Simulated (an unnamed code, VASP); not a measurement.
# Hf2AlN3: VASP beside the unnamed code

File INCAR:

```
SYSTEM = Hf2AlN3
PREC     = Accurate       ! precision mode
ENCUT    = 520            ! plane-wave cutoff, eV
EDIFF    = 1E-6           ! SCF threshold, eV
ISMEAR   = 0              ! smearing method
SIGMA    = 0.1            ! smearing width, eV
LREAL    = .False.        ! projectors in reciprocal space
LASPH    = .True.         ! aspherical terms in the spheres
NELM     = 60             ! most SCF steps
ALGO     = Normal         ! electronic algorithm
ISIF     = 2              ! what is computed and relaxed
LWAVE    = .False.        ! write WAVECAR
LCHARG   = .True.         ! write CHGCAR
GGA      = PE             ! functional
LELF     = .True.         ! ELF
LVHAR    = .True.       
NBANDS   = 28             ! bands
```

The input KPOINTS:

```
Automatic mesh
0
Gamma
  6 6 2
  0 0 0
```

POSCAR

```
Hf2AlN3
1.0
    3.4319845900      0.0000000000      0.0000000000
   -1.7159923000      2.9721858400      0.0000000000
    0.0000000000      0.0000000000      8.4066110500
Hf Al N
2 1 3
Direct
    0.0000000000      0.0000000000      0.0000000000
    0.3333333300      0.6666666700      0.3333333300
    0.6666666700      0.3333333300      0.6666666700
    0.0000000000      0.0000000000      0.7500000000
    0.6666666700      0.3333333300      0.4166666700
    0.3333333300      0.6666666700      0.0833333300
```

Input for the unnamed code:

```yaml
crystal:
  lattice:
    - [3.43198459, 0.0, 0.0]
    - [-1.7159923, 2.97218584, 0.0]
    - [0.0, 0.0, 8.40661105]
  atoms:
    - { symbol: Hf, position: [0.0, 0.0, 0.0] }
    - { symbol: Hf, position: [0.33333333, 0.66666667, 0.33333333] }
    - { symbol: Al, position: [0.66666667, 0.33333333, 0.66666667] }
    - { symbol: "N", position: [0.0, 0.0, 0.75] }
    - { symbol: "N", position: [0.66666667, 0.33333333, 0.41666667] }
    - { symbol: "N", position: [0.33333333, 0.66666667, 0.08333333] }
basis:
  ecutwfc: 420
kpoints:
  mp_grid: { grid: [6, 6, 2] }
hamiltonian:
  xc: pbe
scf:
  occupations: { method: gaussian, width: 0.1 }
  lower_state_search: "off"
output:
  forces: true
  stress: true
  eigenvalues: true
```

Alike in both runs: task single point; functional PBE; k mesh 6 × 6 × 2; occupations gaussian, width 0.1 eV; no spin polarisation.

|  | VASP | unnamed code |
| --- | --- | --- |
| version | VASP 6.6.1 | unnamed code |
| potentials or method | VASP PAW PBE potentials, release 64 (Hf_pv, Al, N) | scalar-relativistic, plane waves, PAW |
| plane-wave cutoff (eV) | 520 | 420 |
| valence electrons in the cell | 38 | 70 |

The unnamed code gave:

```
gap on the k mesh at the Fermi level (eV)                     : none
pressure (GPa)                                                : -4.8
traceless stress, the component that is largest in VASP (GPa) : 0.60
rms of the force components (eV/Å)                            : 0.744
```

Question: What did VASP give for the same quantities?

Answer: gap on the k mesh at the Fermi level (eV): none; pressure (GPa): -5.5; traceless stress, the component that is largest in VASP (GPa): 0.58; rms of the force components (eV/Å): 0.729.

Atom by atom the forces differ by 0.016 eV/Å (rms over components). A gap of «none» marks a metal or a gap that the smearing closes. The functional is the same, so the differences come from potentials, cutoffs and numerics. VASP's potentials hold 38 valence electrons a cell and the unnamed code's 70, so a difference there can come from the potentials and not from the codes.

The k mesh is coarse, so the values compare programs but aren't converged. Neither program's run includes spin-orbit coupling.

Run times:

- unnamed code: 6.9 s of wall time on 1 thread of an AMD EPYC (Zen 3), started by `dft run input.yaml --threads 1 --pin off --max-ram 2560MiB --backend cpu --events-out ev --progress --plain --runs-dir out`.

Each run was timed once on a shared host, so it is rough. A time includes anything else that the run computed. The unnamed code was a development build. These times show the scale of the cost.
